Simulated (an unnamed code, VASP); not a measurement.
# ZnS in VASP and in the unnamed code

The input INCAR:

```
SYSTEM = ZnS
PREC     = Accurate       ! precision mode
ENCUT    = 520            ! plane-wave cutoff, eV
EDIFF    = 1E-7           ! SCF threshold, eV
ISMEAR   = -1             ! smearing method
SIGMA    = 0.03           ! smearing width, eV
LREAL    = .False.        ! projectors in reciprocal space
LASPH    = .True.         ! aspherical terms in the spheres
NELM     = 60             ! most SCF steps
ALGO     = Normal         ! electronic algorithm
ISIF     = 2              ! what is computed and relaxed
LWAVE    = .False.        ! write WAVECAR
LCHARG   = .True.         ! write CHGCAR
GGA      = PS             ! functional
LELF     = .True.         ! ELF
LVHAR    = .True.       
NBANDS   = 26             ! bands
```

File KPOINTS:

```
Automatic mesh
0
Gamma
  8 8 5
  0 0 0
```

Contents of POSCAR:

```
ZnS
1.0
    3.8109987816     -0.0571649817     -0.0571649817
   -1.9550057172      3.3290042495     -0.0209238355
   -0.0935100000     -0.0935100000      6.2340000000
Zn S
2 2
Direct
    0.3333333333      0.6666666667      0.0000000000
    0.6666666667      0.3333333333      0.5000000000
    0.3333333333      0.6666666667      0.3850000000
    0.6666666667      0.3333333333      0.8850000000
```

Input for the unnamed code:

```yaml
crystal:
  lattice:
    - [3.8109987816, -0.0571649817, -0.0571649817]
    - [-1.9550057172, 3.3290042495, -0.0209238355]
    - [-0.09351, -0.09351, 6.234]
  atoms:
    - { symbol: Zn, position: [0.3333333333, 0.6666666667, 0.0] }
    - { symbol: Zn, position: [0.6666666667, 0.3333333333, 0.5] }
    - { symbol: S, position: [0.3333333333, 0.6666666667, 0.385] }
    - { symbol: S, position: [0.6666666667, 0.3333333333, 0.885] }
kpoints:
  mp_grid: { grid: [8, 8, 5] }
  band_path:
    path:
      - [0.0, 0.0, 0.0]
      - [0.0, 0.0, 0.5]
      - [-0.5, 0.5, 0.0]
      - [0.0, 0.0, 0.0]
      - [0.0, -0.5, 0.0]
      - [-0.5, 0.0, 0.5]
      - [0.0, 0.0, 0.0]
      - [-0.5, 0.0, 0.0]
      - [0.0, -0.5, 0.5]
    npoints: 5
scf:
  occupations: { method: fermi_dirac, width: 0.03 }
hamiltonian:
  xc: pbesol
  pseudopotentials: { kind: all_electron, lapw: { basis_error: 0.001 } }
output:
  forces: true
  stress: true
  eigenvalues: true
```

Change from the starting cell: equal xy, yz and zx shear strains of -3 %.

Alike in both runs: task single point; functional PBEsol; k mesh 8 × 8 × 5; occupations fermi-dirac, width 0.03 eV; no spin polarisation.

|  | VASP | unnamed code |
| --- | --- | --- |
| version | VASP 6.6.1 | unnamed code |
| potentials or method | VASP PAW PBE potentials, release 64 (Zn, S), cutoff 520 eV | all-electron LAPW, scalar-relativistic |

The unnamed code gave:

| Property | Result |
| --- | --- |
| gap on the k mesh at the Fermi level (eV) | 2.00 |
| pressure (GPa) | -1.2 |
| traceless stress, the component that is largest in VASP (GPa) | 1.77 |
| rms of the force components (eV/Å) | 0.237 |

Estimate VASP's values.

gap on the k mesh at the Fermi level (eV): 2.00; pressure (GPa): -1.0; traceless stress, the component that is largest in VASP (GPa): 1.77; rms of the force components (eV/Å): 0.239.

VASP's potentials were made for PBE, not for PBEsol. Atom by atom the forces differ by 0.002 eV/Å (rms over components). The unnamed code ran all-electron here, and VASP with PAW potentials.

Run times:

|  | VASP | unnamed code |
| --- | --- | --- |
| wall time | not given | 205 s |
| run on | 1 core | 1 thread |
| processor | Intel Xeon 6975P-C (Granite Rapids) | Intel Xeon Platinum 8488C (Sapphire Rapids) |
| launch command | `mpirun -np 1 vasp_std > vasp.out` | `dft run input.yaml --threads 1 --pin off --max-ram 6144MiB --backend cpu --events-out ev --progress --plain --runs-dir out` |

Each run was timed once on a shared host, so it is rough. A time includes anything else that the run computed. The unnamed code was a development build.
